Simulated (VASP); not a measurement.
# TiC (P1) in VASP: single point with r2SCAN

Aim: the single point of TiC with r2SCAN.

All numbers are computed with VASP 6.6.1; they aren't measurements. Logs are shortened: lines on timing, memory, paths and dates and some standing lists are left out, and cuts for length are marked.

### 1 The cell of the first run

The typed cell holds 2 atoms: a = 3.385 Å, b = 3.313 Å, c = 3.288 Å, α = 59.10°, β = 59.18°, γ = 58.65°.

### 2 Single point, r2SCAN

POSCAR reads:

```
TiC
1.0
    0.0085160000      2.3793770000      2.4074790000
    2.3168670000      0.0482020000      2.3677930000
    2.3135460000      2.3363690000      0.0515230000
C Ti
1 1
Direct
    0.9842220000      0.0002520000      0.0552770000
    0.5211320000      0.4866520000      0.4581340000
```

INCAR.step1 reads:

```
  PREC = Accurate
  ENCUT = 580
  ISMEAR = -1
  SIGMA = 0.1
  LREAL = False
  LASPH = True
  NELM = 120
  NBANDS = 15
  GGA = PE
  ALGO = Normal
  EDIFF = 1E-5
  LWAVE = True
  LCHARG = False
  GGA_COMPAT = False
```

INCAR.step2 reads:

```
  PREC = Accurate
  ENCUT = 580
  EDIFF = 1E-6
  ISMEAR = -1
  SIGMA = 0.1
  LREAL = False
  LASPH = True
  NELM = 120
  ALGO = Normal
  ISIF = 2
  LWAVE = False
  LCHARG = False
  METAGGA = R2SCAN
  LMIXTAU = True
  NBANDS = 15
  ISTART = 1
  GGA_COMPAT = False
```

KPOINTS reads:

```
Automatic mesh
0
Gamma
  7 7 7
  0.5 0.5 0.5
```

Potentials or basis: VASP PAW PBE potentials, release 64 (C, Ti_sv).

The run is started by

```
cat potpaw_PBE.64/C/POTCAR potpaw_PBE.64/Ti_sv/POTCAR > POTCAR
cp INCAR.step1 INCAR
mpirun -np 1 vasp_std > vasp.out
cp INCAR.step2 INCAR
mpirun -np 1 vasp_std > vasp.out
```

OUTCAR:

```text
PREC = Accurate
   ENCUT = 580
   EDIFF = 1E-6
   ISMEAR = -1
   LREAL = False
   LASPH = True
   NELM = 120
   ISIF = 2
   METAGGA = R2SCAN
   ISTART = 1

 ion  position               nearest neighbor table
   1  0.984  0.000  0.055-   2 2.06   2 2.21   2 2.33   2 2.43   2 2.49
   2  0.521  0.487  0.458-   1 2.06   1 2.21   1 2.33   1 2.43   1 2.49

  LATTYP: Found a triclinic cell.
 ALAT       =     3.3131012389
 B/A-ratio  =     1.3950419087
 C/A-ratio  =     0.9827321075
 COS(alpha) =     0.0020521891
 COS(beta)  =     0.4989153513
 COS(gamma) =     0.7011485610

  Lattice vectors:

 A1 = (  -2.3168670000,  -0.0482020000,  -2.3677930000)
 A2 = (  -4.6218970000,  -0.0051940000,  -0.0118370000)
 A3 = (  -0.0033210000,   2.2881670000,  -2.3162700000)

Analysis of symmetry for initial positions (statically):
=====================================================================
 Subroutine PRICEL returns:
 Original cell was already a primitive cell.

 Routine SETGRP: Setting up the symmetry group for a
 triclinic supercell.

 Subroutine GETGRP returns: Found  1 space group operations
 (whereof  1 operations were pure point group operations)
 out of a pool of  2 trial point group operations.

The static configuration has the point symmetry C_1 .

Analysis of symmetry for dynamics (positions and initial velocities):
=====================================================================
 Subroutine PRICEL returns:
 Original cell was already a primitive cell.

 Routine SETGRP: Setting up the symmetry group for a
 triclinic supercell.

 Subroutine GETGRP returns: Found  1 space group operations
 (whereof  1 operations were pure point group operations)
 out of a pool of  2 trial point group operations.

The dynamic configuration has the point symmetry C_1 .

 Subroutine INISYM returns: Found  1 space group operations
 (whereof  1 operations are pure point group operations),
 and found     1 'primitive' translations

----------------------------------------------------------------------------------------

                                     Primitive cell

  volume of cell :      25.4664

  direct lattice vectors                    reciprocal lattice vectors
     0.008516000  2.379377000  2.407479000    -0.217130999  0.210419086  0.208177415
     2.316867000  0.048202000  2.367793000     0.216055545 -0.218694625  0.215377593
     2.313546000  2.336369000  0.051523000     0.216670481  0.218234014 -0.216453045

  length of vectors
     3.384887379  3.313101239  3.288429689     0.367096579  0.375359621  0.376063961

  position of ions in fractional coordinates (direct lattice)
     0.984222000  0.000252000  0.055277000
     0.521132000  0.486652000  0.458134000

  ion indices of the primitive-cell ions
   primitive index   ion index
                 1           1
                 2           2

----------------------------------------------------------------------------------------

 KPOINTS: Automatic mesh

Automatic generation of k-mesh.
 Grid dimensions read from file:
 generate k-points for:    7    7    7

 Generating k-lattice:

  Cartesian coordinates                     Fractional coordinates (reciprocal lattice)
    -0.031018714  0.030059869  0.029739631     0.142857143  0.000000000  0.000000000
     0.030865078 -0.031242089  0.030768228     0.000000000  0.142857143 -0.000000000
     0.030952926  0.031176288 -0.030921864    -0.000000000  0.000000000  0.142857143

  Length of vectors
     0.052442368  0.053622803  0.053723423

  Shift w.r.t. Gamma in fractional coordinates (k-lattice)
     0.500000000  0.500000000  0.500000000

 Subroutine IBZKPT returns following result:
 ===========================================

 Found    172 irreducible k-points:

 Following reciprocal coordinates:
            Coordinates               Weight
  0.071429  0.071429  0.071429      2.000000
  0.214286  0.071429  0.071429      2.000000
  0.357143  0.071429  0.071429      2.000000
  0.500000  0.071429  0.071429      2.000000
 -0.357143  0.071429  0.071429      2.000000
 -0.214286  0.071429  0.071429      2.000000
[... 16 lines left out ...]
  0.214286  0.500000  0.071429      2.000000
  0.357143  0.500000  0.071429      2.000000
 [... further k-points ...]
   k-points           NKPTS =    172   k-points in BZ     NKDIM =    172   number of bands    NBANDS=     15
   number of dos      NEDOS =    301   number of ions     NIONS =      2
   total plane-waves  NPLWV =  21952
   dimension x,y,z NGX =    28 NGY =   28 NGZ =   28
   dimension x,y,z NGXF=    56 NGYF=   56 NGZF=   56
   ions per type =               1   1
   NGX,Y,Z   is equivalent  to a cutoff of  13.75, 14.05, 14.16 a.u.
   NGXF,Y,Z  is equivalent  to a cutoff of  27.50, 28.10, 28.31 a.u.
 SYSTEM =  unknown system
   PREC   = accura    normal or accurate (medium, high low for compatibility)
   ISTART =      1    job   : 0-new  1-cont  2-samecut
   ICHARG =      0    charge: 1-file 2-atom 10-const
   ISPIN  =      1    spin polarized calculation?
   LNONCOLLINEAR =      F non collinear calculations
   LSORBIT =      F    spin-orbit coupling
   LASPH  =      T    aspherical Exc in radial PAW
   ENCUT  =  580.0 eV  42.63 Ry    6.53 a.u.   6.65  6.51  6.46*2*pi/ulx,y,z
   NELM   =    120;   NELMIN=  2; NELMDL=  0     # of ELM steps
   EDIFF  = 0.1E-05   stopping-criterion for ELM
   LREAL  =      F    real-space projection
   EDIFFG = 0.1E-04   stopping-criterion for IOM
   NSW    =      0    number of steps for IOM
   IBRION =     -1    ionic relax: 0-MD 1-quasi-New 2-CG
   NFREE  =      0    steps in history (QN), initial steepest desc. (CG)
   ISIF   =      2    stress and relaxation
   ISYM   =      2    0-nonsym 1-usesym 2-fastsym
   POTIM  = 0.5000    time-step for ionic-motion
   TEBEG  =    0.0;   TEEND  =   0.0 temperature during run
   PSTRESS=    0.0 pullay stress
   NELECT =      16.0000    total number of electrons
   NUPDOWN=      -1.0000    fix difference up-down
   EMIN   =  10.00;   EMAX   =-10.00  energy-range for DOS
   EFERMI =   0.00;   METHOD = LEGACY
   ISMEAR =    -1;   SIGMA  =   0.10  broadening in eV -4-tet -1-fermi 0-gaus
   EFERMI_NEDOS =   21; number of points for ismear=-14 and -15
   IALGO  =     38    algorithm
   IMIX   =      4    mixing-type and parameters
     AMIX     =   0.40;   BMIX     =  1.00
     AMIX_MAG =   1.60;   BMIX_MAG =  1.00
  volume/ion in A,a.u.               =      12.73        85.93
  Fermi-wavevector in a.u.,A,eV,Ry     =   1.402142  2.649664 26.749090  1.966003
  Thomas-Fermi vector in A             =   2.524933
   LORBIT       =      0    0 simple, 1 ext, 2 COOP (PROOUT), +10 PAW based schemes
   METAGGA = R2SCAN    functional components
   LHFCALC =     F    Hartree Fock is set to
   AEXX    =    0.0000 exact exchange contribution
   IVDW    =     0    specifies the selected vdW correction
   LEPSILON=     F    determine dielectric tensor
   LRPA    =     F    only Hartree local field effects (RPA)
 non-spin polarized calculation
  energy-cutoff  :      580.00
  volume of cell :       25.47
 maximum number of plane-waves:       827
   NGX = 13   NGY = 13   NGZ = 13

 number of electron      16.0000002 magnetization

 Free energy of the ion-electron system (eV)
  ---------------------------------------------------
  ext. energy  EPLUGINS =         0.00000000
  ---------------------------------------------------
  free energy    TOTEN  =       -24.01671229 eV

  energy without entropy =      -24.01174364  energy(sigma->0) =      -24.01422797

 E-fermi :   7.0806     XC(G=0): -12.2812

 val. band max:        7.0299819443   @ k =   0.0714  -0.0714   0.0714
 cond. band min:       7.2007241276   @ k =   0.0714   0.3571   0.3571
 fundamental gap:      0.1707421833
 Fermi energy:         7.0806189506

 k-point     1 :       0.0714    0.0714    0.0714
  band No.  band energies     occupation
      1     -52.5614      2.00000
      2     -27.6612      2.00000
      3     -27.6335      2.00000
      4     -27.5842      2.00000
      5      -4.9516      2.00000
      6       6.0588      1.99993
      7       6.5947      1.98460
      8       6.8536      1.81274
      9       7.8394      0.00101
     10       8.1279      0.00006
     11       9.4288      0.00000
     12      10.3545      0.00000
     13      10.7778      0.00000
     14      15.1713      0.00000
     15      20.5315      0.00000

 k-point     2 :       0.2143    0.0714    0.0714
  band No.  band energies     occupation
      1     -52.5557      2.00000
      2     -27.6933      2.00000
      3     -27.6408      2.00000
      4     -27.6048      2.00000
      5      -4.5298      2.00000
      6       4.9109      2.00000
      7       6.0821      1.99991
      8       6.9058      1.70343
      9       7.6935      0.00435
     10       8.2162      0.00002
     11       9.0536      0.00000
     12      11.2910      0.00000
     13      11.7080      0.00000
     14      16.0626      0.00000
     15      20.2404      0.00000

 k-point     3 :       0.3571    0.0714    0.0714
  band No.  band energies     occupation
      1     -52.5450      2.00000
      2     -27.7668      2.00000
      3     -27.6541      2.00000
      4     -27.6282      2.00000
      5      -3.6046      2.00000
      6       3.4027      2.00000
      7       5.2527      2.00000
      8       5.6785      2.00000
      9       8.4167      0.00000
     10       8.7222      0.00000
     11       9.4435      0.00000
     12      12.3066      0.00000
     13      12.6325      0.00000
     14      16.3991      0.00000
     15      20.1681      0.00000
[... 343 lines left out ...]
 k-point    23 :       0.2143    0.5000    0.0714
  band No.  band energies     occupation
      1     -52.5337      2.00000
      2     -27.8189      2.00000
      3     -27.6880      2.00000
      4     -27.6475      2.00000
      5      -2.8110      2.00000
      6       2.8626      2.00000
      7       4.3985      2.00000
      8       5.4372      2.00000
      9       8.4035      0.00000
     10       9.3635      0.00000
     11      10.0662      0.00000
     12      11.9068      0.00000
     13      12.3791      0.00000
     14      17.1063      0.00000
     15      18.8233      0.00000

 k-point    24 :       0.3571    0.5000    0.0714
  band No.  band energies     occupation
      1     -52.5315      2.00000
      2     -27.8221      2.00000
      3     -27.6964      2.00000
      4     -27.6559      2.00000
      5      -2.9885      2.00000
      6       3.4517      2.00000
      7       4.6044      2.00000
      8       5.9149      1.99998
      9       8.0670      0.00010
     10       9.5410      0.00000
     11       9.9690      0.00000
     12      10.7996      0.00000
     13      11.5290      0.00000
     14      17.1957      0.00000
     15      19.4467      0.00000

 [... further k-points ...]

------------------------ aborting loop because EDIFF is reached ----------------------------------------

  FORCE on cell =-STRESS in cart. coord.  units (eV):
  Direction    XX          YY          ZZ          XY          YZ          ZX
  --------------------------------------------------------------------------------------
  -------------------------------------------------------------------------------------
  Total       -4.1236844     -5.1989588     -5.5833808     -0.1071128     -0.8550847     -0.0573939
  in kB     -259.4344723   -327.0834979   -351.2687449     -6.7388156    -53.7961729     -3.6108360
  external PRESSURE =    -312.5955717 kB  Pullay stress =       0.0000000 kB

 VOLUME and BASIS-vectors are now :
 -----------------------------------------------------------------------------
  energy-cutoff  :      580.00
  volume of cell :       25.47
      direct lattice vectors                 reciprocal lattice vectors
     0.008516000  2.379377000  2.407479000    -0.217130999  0.210419086  0.208177415
     2.316867000  0.048202000  2.367793000     0.216055545 -0.218694625  0.215377593
     2.313546000  2.336369000  0.051523000     0.216670481  0.218234014 -0.216453045

 POSITION                                       TOTAL-FORCE (eV/Angst)
 -----------------------------------------------------------------------------------
      0.13685      2.47099      2.37294        -0.914011     -0.206006      0.042378
      2.19186      2.33380      2.43051         0.914011      0.206006     -0.042378
 -----------------------------------------------------------------------------------
    total drift:                                0.000015     -0.001313     -0.000101

  FREE ENERGIE OF THE ION-ELECTRON SYSTEM (eV)
  ---------------------------------------------------
  free  energy   TOTEN  =       -24.0167122940 eV

  energy  without entropy=      -24.0117436414  energy(sigma->0) =      -24.01422797
```

It took 5.7 min on 1 thread of Intel Xeon 8481C, shared host; peak memory 0.22 GiB.

Results:

```yaml
Free_energy: -24.0167 eV
Pressure: -31.3 GPa
Largest_force: 0.938 eV/Å
Band_gap_on_the_k_mesh: 0.17 eV
```

Forces on the atoms (eV/Å):
```
C   -0.914 -0.206  0.042
Ti   0.914  0.206 -0.042
```

Caveat: the stress differs along the axes, from -35 to -26 GPa; the PAW data sets were made with another functional, which shifts forces and pressure a little; a shifted mesh leaves out Γ, where band edges can lie. A k mesh can miss the band edges.
